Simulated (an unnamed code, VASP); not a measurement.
SnPb3Se4 in VASP and in the unnamed code

```
CELL_PARAMETERS angstrom
4.37117 0.00000 0.00000
0.00000 4.37117 0.00000
0.00000 0.00000 12.36338
ATOMIC_POSITIONS crystal
Sn 0.50000 0.50000 0.00000
Pb 0.00000 0.00000 0.75126
Pb 0.00000 0.00000 0.24874
Pb 0.50000 0.50000 0.50000
Se 0.00000 0.00000 0.00000
Se 0.50000 0.50000 0.24605
Se 0.00000 0.00000 0.50000
Se 0.50000 0.50000 0.75395
```

Alike in both runs: task single point; functional PBE; k mesh 6 × 6 × 2; occupations gaussian, width 0.2 eV; no spin polarisation.

|  | VASP | unnamed code |
| --- | --- | --- |
| version | VASP 6.6.1 | unnamed code |
| potentials or method | VASP PAW PBE potentials, release 64 (Sn_d, Pb_d, Se) | scalar-relativistic, plane waves, PAW |
| plane-wave cutoff (eV) | 520 | 420 |
| valence electrons in the cell | 80 | 120 |

|  | VASP | unnamed code | unnamed code less VASP |
| --- | --- | --- | --- |
| gap on the k mesh at the Fermi level (eV) | none | none | - |
| pressure (GPa) | -0.1 | -0.1 | +0.02 |
| traceless stress, the component that is largest in VASP (GPa) | 0.30 | 0.30 | 0.000 |

A gap of «none» marks a metal or a gap that the smearing closes. VASP's potentials hold 80 valence electrons a cell and the unnamed code's 120, so a difference there can come from the potentials and not from the codes.

Spin-orbit coupling is off throughout.

Time and hardware:

- unnamed code: 4.6 s of wall time on 4 threads of an Arm Neoverse V1, started by `dft run input.yaml --threads 4 --pin off --max-ram 8192MiB --backend cpu --events-out ev --progress --plain --runs-dir out`.

Each run was timed once on a shared host, so it is rough. A time includes anything else that the run computed. The unnamed code was a development build. These times show the scale of the cost.
